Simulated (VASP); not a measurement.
PbO, 2 atoms in the cell. Symmetry: F-43m, No. 216, cubic system. The conventional cell has a = 5.684 Å, b = 5.684 Å, c = 5.684 Å, α = 90.00°, β = 90.00°, γ = 90.00°. Pb (site symmetry -43m) has 4 O at 2.46 Å within 3.2 Å. Within 3.2 Å of O (site symmetry -43m) lie 4 Pb at 2.46 Å.  This cell differs from its parent crystal: strain +1.5%.

| Property | Result |
| --- | --- |
| Program | VASP 6.6.1 |
| Task | single point |
| Functional | r2SCAN |
| Potentials or basis | VASP PAW PBE potentials, release 64 (Pb_d, O) |
| Cutoff | 660 eV |
| k mesh | 8 × 8 × 8 |
| Occupations | gaussian, width 0.01 eV |
| Spin | no spin polarisation |
| Dipole correction | no |
| Further INCAR settings | ALGO = Normal; EDIFF = 1e-06; NBANDS = 17 |

Potentials or basis: VASP PAW PBE potentials, release 64 (Pb_d, O).

Run with:

```sh
$ cat potpaw_PBE.64/Pb_d/POTCAR potpaw_PBE.64/O/POTCAR > POTCAR
$ cp INCAR.step1 INCAR
$ mpirun -np 1 vasp_std > vasp.out
$ cp INCAR.step2 INCAR
$ mpirun -np 1 vasp_std > vasp.out
```

Hardware: 1 thread of Intel Xeon 8481C, with other jobs on the host.

How long does it take, and how much memory?

It took 3.6 min on 1 thread of Intel Xeon 8481C, with other jobs on the host, peak memory 0.22 GiB. Counts: k points 29.
